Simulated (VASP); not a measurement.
Write the native input for VASP 6.6.1 that does the following.

| Item | Value |
| --- | --- |
| Task | single point |
| Functional | PBE |
| Potentials or basis | VASP PAW PBE potentials, release 64 (Ga_d, As, O) |
| Cutoff | 520 eV |
| k mesh | 7 × 5 × 1 |
| Occupations | gaussian, width 0.05 eV |
| Spin | collinear spin, ferromagnetic start |
| Starting moments | [0.0, 0.0, 0.0, 0.0, 0.0, 0.0, 2.0] μB |
| Dipole correction | yes |
| Further INCAR settings | ALGO = Normal; EDIFF = 1e-06; NBANDS = 43; NELMDL = -8 |

The structure of Ga3As3O lies in POSCAR:

```
Ga3As3O
1.0
    4.0629609251      0.0000000000      0.0000000000
    0.0000000000      5.7458944437      0.0000000000
    0.0000000000      0.0000000000     19.8924416078
Ga As O
3 3 1
Direct
    0.5000000000      0.5000000000      0.2010813996
    0.0000000000      0.0635976529      0.3146195102
    0.5000000000      0.4877931194      0.3796180525
    0.0000000000      0.2500000000      0.2010813996
    0.5000000000      0.8095618192      0.2945553866
    0.0000000000      0.2894088168      0.4218909761
    0.5000000000      0.6227421501      0.4623283555
```

The input as run:

INCAR

```
SYSTEM = Ga3As3O
  PREC = Accurate
  ENCUT = 520
  EDIFF = 1E-6
  ISMEAR = 0
  SIGMA = 0.05
  LREAL = .FALSE.
  LASPH = .TRUE.
  NELM = 200
  ALGO = Normal
  ISIF = 2
  LWAVE = .FALSE.
  LCHARG = .TRUE.
  ISPIN = 2
  MAGMOM = 0 0 0 0 0 0 2
  LORBIT = 11
  LDIPOL = .TRUE.
  IDIPOL = 3
  DIPOL = 0.5 0.5 0.325
  GGA = PE
  LELF = .TRUE.
  LVHAR = .TRUE.
  LVACPOTAV = .TRUE.
  NBANDS = 43
  GGA_COMPAT = .FALSE.
  NELMDL = -8
```

KPOINTS

```
regular mesh
0
G
  7 5 1
  0 0 0
```

Potentials or basis: VASP PAW PBE potentials, release 64 (Ga_d, As, O).

The run is started by

```bash
$ cat potpaw_PBE.64/Ga_d/POTCAR potpaw_PBE.64/As/POTCAR potpaw_PBE.64/O/POTCAR > POTCAR
$ mpirun -np 1 vasp_std > vasp.out
```

Results of the run:

```json
{
 "Largest force": "1.083 eV/Å",
 "Net moment": "1.69 μB per cell",
 "Site moments": "Ga +0.01, +0.04 (each value once); As +0.04, +0.06, +0.23; O +0.77 μB",
 "Valence electrons inside the program's atomic spheres": "Ga 11.52, 11.60, 11.74; As 2.74, 2.75, 2.69; O 4.79"
}
```

Run time: 20 min on 1 thread of Oxide Virtual Turin-like Processor (shared host), peak memory 0.82 GiB.
